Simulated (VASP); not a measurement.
## CdS: electric field gradients with PBE

CdS:

```
Cd S
1.0
     0.00000    2.94295    2.88409
     2.94295    0.00000    2.88409
     2.94295    2.94295    0.00000
Cd S
1 1
Direct
  0.00000 0.00000 0.00000
  0.75000 0.75000 0.75000
```

This cell differs from its parent crystal: zz strain of -2 %.

* Program: VASP 6.6.1
* Task: electric field gradients
* Functional: PBE
* Potentials or basis: VASP PAW PBE potentials, release 64 (Cd, S)
* Cutoff: 400 eV
* k mesh: 7 × 7 × 7
* Occupations: fermi-dirac, width 0.02 eV
* Spin: no spin polarisation
* Dipole correction: no
* Further INCAR settings: ALGO = Normal; EDIFF = 1e-08; NBANDS = 16

```yaml
Pressure: 2.3 GPa
Band_gap_on_the_k_mesh: 1.09 eV
Largest_electric_field_gradient_by_atom: Cd +6.3; S -3.8 V/Å²
```

Stress tensor (GPa, compression positive):
```
2.22 0.00 0.00
0.00 2.22 0.00
0.00 0.00 2.54
```

Levels at points of the mesh, in eV from the valence-band top:
```
           k point  band 7  band 8  band 9  band 10  band 11  band 12
(0.00, 0.00, 0.00)   -0.06   -0.06    0.00     1.09     6.51     6.51
```

Electric field gradients, principal values (V/Å²):
```csv
atom,least,middle,greatest (by size)
1 Cd,-3.136,-3.139,6.275
2 S,1.884,1.884,-3.768
```

It took 20 s on 1 thread of Intel(R) Xeon(R) Platinum 8488C (Sapphire Rapids), with other jobs on the host, peak memory 0.16 GiB.

Caveat: the cell differs from its parent crystal (zz strain of -2 %); without QUAD_EFG the Cq values of the log hold for a quadrupole moment of 1 mb, not for the nuclei.
